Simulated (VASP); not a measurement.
# ZnSe (P1) in VASP: notebook

Runs on ZnSe. Level: LDA. Tasks: single point.

Everything below comes from runs of VASP 6.6.1. Logs are shortened: lines on timing, memory, paths and dates and some standing lists are left out, and cuts for length are marked.

## Step 1: The cell of the first run

The typed cell holds 8 atoms: a = 8.015 Å, b = 8.015 Å, c = 4.008 Å, α = 60.00°, β = 60.00°, γ = 60.00°.

## Step 2: Single point, LDA

Input file INCAR:

```
SYSTEM = ZnSe
ALGO = Normal
EDIFF = 1E-6
ENCUT = 400
GGA_COMPAT = .FALSE.
ISIF = 2
ISMEAR = 0
LASPH = .TRUE.
LCHARG = .FALSE.
LREAL = .FALSE.
LWAVE = .FALSE.
NBANDS = 46
NELM = 120
PREC = Accurate
SIGMA = 0.01
```

Input file KPOINTS:

```
k-points
0
G
  2 2 2
  0 0 0
```

Input file POSCAR:

```
ZnSe
1.0
    8.0151960000      0.0000000000      0.0000000000
    4.0075980000      6.9413633523      0.0000000000
    2.0037990000      1.1568938921      3.2721900647
Zn Se
4 4
Direct
    0.0033169204     -0.0075940845      0.0268117066
   -0.0060692469      0.4809291472      0.0255382476
    0.5183611031     -0.0183546253     -0.0246037053
    0.4882609368      0.5126324178     -0.0056356751
    0.1238002310      0.1104889885      0.2747942455
    0.1313897854      0.6129938926      0.2456324309
    0.6323825590      0.1425939545      0.2037348035
    0.6337217576      0.6174699326      0.2462800094
```

Potentials or basis: VASP PAW LDA potentials, release 64 (Zn, Se).

The run is started by

```bash
$ cat potpaw_LDA.64/Zn/POTCAR potpaw_LDA.64/Se/POTCAR > POTCAR
$ mpirun -np 1 vasp_std > vasp.out
```

OUTCAR:

```text
SYSTEM = ZnSe
   EDIFF = 1E-6
   ENCUT = 400
   ISIF = 2
   ISMEAR = 0
   LASPH = .TRUE.
   LREAL = .FALSE.
   NELM = 120
   PREC = Accurate

 ion  position               nearest neighbor table
   1  0.003  0.992  0.027-   5 2.37   7 2.44   5 2.46   6 2.49
   2  0.994  0.481  0.026-   8 2.36   5 2.42   6 2.49   6 2.55
   3  0.518  0.982  0.975-   8 2.39   7 2.54   7 2.56   5 2.59
   4  0.488  0.513  0.994-   6 2.34   7 2.43   8 2.45   8 2.47
   5  0.124  0.110  0.275-   1 2.37   2 2.42   1 2.46   3 2.59
   6  0.131  0.613  0.246-   4 2.34   1 2.49   2 2.49   2 2.55
   7  0.632  0.143  0.204-   4 2.43   1 2.44   3 2.54   3 2.56
   8  0.634  0.617  0.246-   2 2.36   3 2.39   4 2.45   4 2.47

  LATTYP: Found a base centered orthorhombic cell.
 ALAT       =     8.0151960000
 B/A-ratio  =     1.4142135624
 C/A-ratio  =     0.5000000000

  Lattice vectors:

 A1 = (  -2.0037990000,  -5.7844694602,   3.2721900647)
 A2 = (   6.0113970000,  -1.1568938921,  -3.2721900647)
 A3 = (   2.0037990000,   1.1568938921,   3.2721900647)

Analysis of symmetry for initial positions (statically):
=====================================================================
 Subroutine PRICEL returns:
 Original cell was already a primitive cell.

 Routine SETGRP: Setting up the symmetry group for a
 base centered orthorhombic supercell.

 Subroutine GETGRP returns: Found  1 space group operations
 (whereof  1 operations were pure point group operations)
 out of a pool of  8 trial point group operations.

The static configuration has the point symmetry C_1 .

Analysis of symmetry for dynamics (positions and initial velocities):
=====================================================================
 Subroutine PRICEL returns:
 Original cell was already a primitive cell.

 Routine SETGRP: Setting up the symmetry group for a
 base centered orthorhombic supercell.

 Subroutine GETGRP returns: Found  1 space group operations
 (whereof  1 operations were pure point group operations)
 out of a pool of  8 trial point group operations.

The dynamic configuration has the point symmetry C_1 .

 Subroutine INISYM returns: Found  1 space group operations
 (whereof  1 operations are pure point group operations),
 and found     1 'primitive' translations

----------------------------------------------------------------------------------------

                                     Primitive cell

  volume of cell :     182.0528

  direct lattice vectors                    reciprocal lattice vectors
     8.015196000  0.000000000  0.000000000     0.124763013 -0.072031959 -0.050934287
     4.007598000  6.941363352  0.000000000     0.000000000  0.144063918 -0.050934287
     2.003799000  1.156893892  3.272190065     0.000000000  0.000000000  0.305605720

  length of vectors
     8.015196000  8.015196000  4.007598000     0.152802860  0.152802860  0.305605720

  position of ions in fractional coordinates (direct lattice)
     0.003316920  0.992405916  0.026811707
     0.993930753  0.480929147  0.025538248
     0.518361103  0.981645375  0.975396295
     0.488260937  0.512632418  0.994364325
     0.123800231  0.110488989  0.274794245
     0.131389785  0.612993893  0.245632431
     0.632382559  0.142593955  0.203734803
     0.633721758  0.617469933  0.246280009

  ion indices of the primitive-cell ions
   primitive index   ion index
                 1           1
                 2           2
                 3           3
                 4           4
                 5           5
                 6           6
                 7           7
                 8           8

----------------------------------------------------------------------------------------

 KPOINTS: k-points

Automatic generation of k-mesh.
 Grid dimensions read from file:
 generate k-points for:    2    2    2

 Generating k-lattice:

  Cartesian coordinates                     Fractional coordinates (reciprocal lattice)
     0.062381506 -0.036015979 -0.025467143     0.500000000 -0.000000000  0.000000000
     0.000000000  0.072031959 -0.025467143     0.000000000  0.500000000  0.000000000
     0.000000000  0.000000000  0.152802860     0.000000000  0.000000000  0.500000000

  Length of vectors
     0.076401430  0.076401430  0.152802860

  Shift w.r.t. Gamma in fractional coordinates (k-lattice)
     0.000000000  0.000000000  0.000000000

 Subroutine IBZKPT returns following result:
 ===========================================

 Found      8 irreducible k-points:

 Following reciprocal coordinates:
            Coordinates               Weight
  0.000000  0.000000  0.000000      1.000000
  0.500000  0.000000  0.000000      1.000000
  0.000000  0.500000  0.000000      1.000000
  0.500000  0.500000 -0.000000      1.000000
  0.000000  0.000000  0.500000      1.000000
  0.500000  0.000000  0.500000      1.000000
  0.000000  0.500000  0.500000      1.000000
  0.500000  0.500000  0.500000      1.000000
   k-points           NKPTS =      8   k-points in BZ     NKDIM =      8   number of bands    NBANDS=     46
   number of dos      NEDOS =    301   number of ions     NIONS =      8
   total plane-waves  NPLWV =  81648
   dimension x,y,z NGX =    54 NGY =   54 NGZ =   28
   dimension x,y,z NGXF=   108 NGYF=  108 NGZF=   56
   ions per type =               4   4
   NGX,Y,Z   is equivalent  to a cutoff of  11.20, 11.20, 11.62 a.u.
   NGXF,Y,Z  is equivalent  to a cutoff of  22.40, 22.40, 23.23 a.u.
 SYSTEM =  ZnSe
   PREC   = accura    normal or accurate (medium, high low for compatibility)
   ISTART =      0    job   : 0-new  1-cont  2-samecut
   ICHARG =      2    charge: 1-file 2-atom 10-const
   ISPIN  =      1    spin polarized calculation?
   LNONCOLLINEAR =      F non collinear calculations
   LSORBIT =      F    spin-orbit coupling
   LASPH  =      T    aspherical Exc in radial PAW
   ENCUT  =  400.0 eV  29.40 Ry    5.42 a.u.  13.07 13.07  6.54*2*pi/ulx,y,z
   NELM   =    120;   NELMIN=  2; NELMDL= -5     # of ELM steps
   EDIFF  = 0.1E-05   stopping-criterion for ELM
   LREAL  =      F    real-space projection
   EDIFFG = 0.1E-04   stopping-criterion for IOM
   NSW    =      0    number of steps for IOM
   IBRION =     -1    ionic relax: 0-MD 1-quasi-New 2-CG
   NFREE  =      0    steps in history (QN), initial steepest desc. (CG)
   ISIF   =      2    stress and relaxation
   ISYM   =      2    0-nonsym 1-usesym 2-fastsym
   POTIM  = 0.5000    time-step for ionic-motion
   TEBEG  =    0.0;   TEEND  =   0.0 temperature during run
   PSTRESS=    0.0 pullay stress
   NELECT =      72.0000    total number of electrons
   NUPDOWN=      -1.0000    fix difference up-down
   EMIN   =  10.00;   EMAX   =-10.00  energy-range for DOS
   EFERMI =   0.00;   METHOD = LEGACY
   ISMEAR =     0;   SIGMA  =   0.01  broadening in eV -4-tet -1-fermi 0-gaus
   EFERMI_NEDOS =   21; number of points for ismear=-14 and -15
   IALGO  =     38    algorithm
   IMIX   =      4    mixing-type and parameters
     AMIX     =   0.40;   BMIX     =  1.00
     AMIX_MAG =   1.60;   BMIX_MAG =  1.00
  volume/ion in A,a.u.               =      22.76       153.57
  Fermi-wavevector in a.u.,A,eV,Ry     =   1.201674  2.270834 19.647077  1.444019
  Thomas-Fermi vector in A             =   2.337476
   LORBIT       =      0    0 simple, 1 ext, 2 COOP (PROOUT), +10 PAW based schemes
   GGA     = CA    functional components
   LHFCALC =     F    Hartree Fock is set to
   AEXX    =    0.0000 exact exchange contribution
   IVDW    =     0    specifies the selected vdW correction
   LEPSILON=     F    determine dielectric tensor
   LRPA    =     F    only Hartree local field effects (RPA)
 non-spin polarized calculation
 Gauss-broadening in eV      SIGMA  =   0.01
  energy-cutoff  :      400.00
  volume of cell :      182.05
 maximum number of plane-waves:      3339
 NGX is ok and might be reduce to    54
   NGX = 27   NGY = 27   NGZ = 13

 number of electron      71.9999979 magnetization

 Free energy of the ion-electron system (eV)
  ---------------------------------------------------
  ext. energy  EPLUGINS =         0.00000000
  ---------------------------------------------------
  free energy    TOTEN  =       -27.93524115 eV

  energy without entropy =      -27.93524115  energy(sigma->0) =      -27.93524115

 E-fermi :   1.7747     XC(G=0):  -9.6795

 val. band max:        1.6767706694   @ k =   0.0000   0.0000   0.0000
 cond. band min:       2.5902762577   @ k =   0.0000   0.0000   0.0000
 fundamental gap:      0.9135055883
 Fermi energy:         1.7747335370

 k-point     1 :       0.0000    0.0000    0.0000
  band No.  band energies     occupation
      1     -11.7485      2.00000
      2     -11.0157      2.00000
      3     -10.7660      2.00000
      4     -10.5512      2.00000
      5      -5.2984      2.00000
      6      -5.2514      2.00000
[... 38 lines left out ...]
     45       7.6151      0.00000
     46       7.8056      0.00000

 k-point     2 :       0.5000    0.0000    0.0000
  band No.  band energies     occupation
      1     -11.4733      2.00000
      2     -11.2866      2.00000
      3     -10.7674      2.00000
      4     -10.6407      2.00000
      5      -5.2770      2.00000
      6      -5.2261      2.00000
[... 38 lines left out ...]
     45       7.9329      0.00000
     46       7.9981      0.00000

 k-point     3 :       0.0000    0.5000    0.0000
  band No.  band energies     occupation
      1     -11.5160      2.00000
      2     -11.2024      2.00000
      3     -10.8372      2.00000
      4     -10.6135      2.00000
      5      -5.2863      2.00000
      6      -5.2379      2.00000
[... 234 lines left out ...]
     45       8.5380      0.00000
     46       8.7996      0.00000

 k-point     8 :       0.5000    0.5000    0.5000
  band No.  band energies     occupation
      1     -11.1227      2.00000
      2     -10.8346      2.00000
      3     -10.6507      2.00000
      4     -10.4612      2.00000
      5      -5.1962      2.00000
      6      -5.1901      2.00000
[... 38 lines left out ...]
     45       7.9282      0.00000
     46       8.1417      0.00000

------------------------ aborting loop because EDIFF is reached ----------------------------------------

  FORCE on cell =-STRESS in cart. coord.  units (eV):
  Direction    XX          YY          ZZ          XY          YZ          ZX
  --------------------------------------------------------------------------------------
  -------------------------------------------------------------------------------------
  Total       -1.8021879     -2.8862896     -1.1815013      0.1077084      1.3803660      1.8709914
  in kB      -15.8603662    -25.4011302    -10.3979405      0.9479000     12.1480730     16.4658792
  external PRESSURE =     -17.2198123 kB  Pullay stress =       0.0000000 kB

 VOLUME and BASIS-vectors are now :
 -----------------------------------------------------------------------------
  energy-cutoff  :      400.00
  volume of cell :      182.05
      direct lattice vectors                 reciprocal lattice vectors
     8.015196000  0.000000000  0.000000000     0.124763013 -0.072031959 -0.050934287
     4.007598000  6.941363352  0.000000000     0.000000000  0.144063918 -0.050934287
     2.003799000  1.156893892  3.272190065     0.000000000  0.000000000  0.305605720

 POSITION                                       TOTAL-FORCE (eV/Angst)
 -----------------------------------------------------------------------------------
      4.05748      6.91967      0.08773        -0.434752     -0.269275     -0.056372
      9.94509      3.36785      0.08357         0.488246     -0.221348     -0.401065
     10.04330      7.94239      3.19168        -0.052241      0.762052     -0.176081
      7.96044      4.70874      3.25375         0.297851     -0.337224      0.006161
      1.98571      1.08485      0.89918         0.773598     -0.080409     -0.240813
      4.00195      4.53918      0.80376        -0.460562      0.487563      0.386836
      6.04837      1.22550      0.66666        -0.285995     -0.602332      0.508060
      8.04747      4.57100      0.80587        -0.326146      0.260973     -0.026726
 -----------------------------------------------------------------------------------
    total drift:                               -0.000806      0.000210      0.000456

  FREE ENERGIE OF THE ION-ELECTRON SYSTEM (eV)
  ---------------------------------------------------
  free  energy   TOTEN  =       -27.9352411518 eV

  energy  without entropy=      -27.9352411518  energy(sigma->0) =      -27.93524115
```

Wall time 39 s (1 thread of Intel Xeon 6975P-C (Granite Rapids), shared host); peak memory 0.21 GiB.

What came out:

```
Free energy            : -27.9352 eV
Pressure               : -1.7 GPa
Largest force          : 0.838 eV/Å
Band gap on the k mesh : 0.91 eV
```

Forces in eV/Å, atoms in the order of the input:
```
Zn  -0.435 -0.269 -0.056
Zn   0.488 -0.221 -0.401
Zn  -0.052  0.762 -0.176
Zn   0.298 -0.337  0.006
Se   0.774 -0.080 -0.241
Se  -0.461  0.488  0.387
Se  -0.286 -0.602  0.508
Se  -0.326  0.261 -0.027
```

Stress tensor (GPa, compression positive):
```
-1.59  0.09  1.65
 0.09 -2.54  1.21
 1.65  1.21 -1.04
```

Caveat: the k points lie up to 0.78 Å⁻¹ apart.

(Part 1 of 2 ends here.)
